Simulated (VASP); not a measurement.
Here is a VASP 6.6.1 calculation.

Contents of INCAR:

```
SYSTEM = CrPb
PREC = Accurate
ENCUT = 520
EDIFF = 1E-7
ISMEAR = 0
SIGMA = 0.1
LREAL = .FALSE.
LASPH = .TRUE.
NELM = 150
ALGO = Normal
ISIF = 2
LWAVE = .FALSE.
LCHARG = .FALSE.
ISPIN = 2
MAGMOM = 3 -3 0 0
LORBIT = 11
LMAXMIX = 4
GGA = PS
NBANDS = 38
```

KPOINTS

```
Automatic mesh
0
G
  12 12 6
  0 0 0
```

Contents of POSCAR:

```
CrPb
1.0
    3.5317234840      0.0000000000      3.5317234840
    0.0000000000      3.5317234840      3.5317234840
    0.0000000000      0.0000000000      7.0634469680
Cr Pb
2 2
Direct
    0.0000000000      0.0000000000      0.0000000000
    0.0000000000      0.0000000000      0.5000000000
    0.5000000000      0.5000000000      0.7500000000
    0.5000000000      0.5000000000      0.2500000000
```

Potentials or basis: VASP PAW PBE potentials, release 64 (Cr_pv, Pb_d).

Launch:

```console
$ cat potpaw_PBE.64/Cr_pv/POTCAR potpaw_PBE.64/Pb_d/POTCAR > POTCAR
$ mpirun -np 1 vasp_std > vasp.out
```

**Question.** Predict the site moments.

**Answer.** Cr +3.73, -3.73; Pb +0.00 μB.

**Question.** Predict the band gap on the k mesh.

**Answer.** Zero (filled and empty bands overlap).

**Question.** Estimate the pressure.

**Answer.** -3.6 GPa.

Caveat: the cell stands under tension; the antiferromagnetic order is the one typed at the start, and another may lie lower; the PAW data sets were made with another functional, which shifts forces and pressure a little; spin-orbit coupling is left out, which moves the levels of the heavy elements.

Cost: the PBEsol single point behind this (4 atoms in its input) took 10 min of wall time on one MPI rank of AMD EPYC 7R13 (Zen 3). The host was shared, so the time is rough.
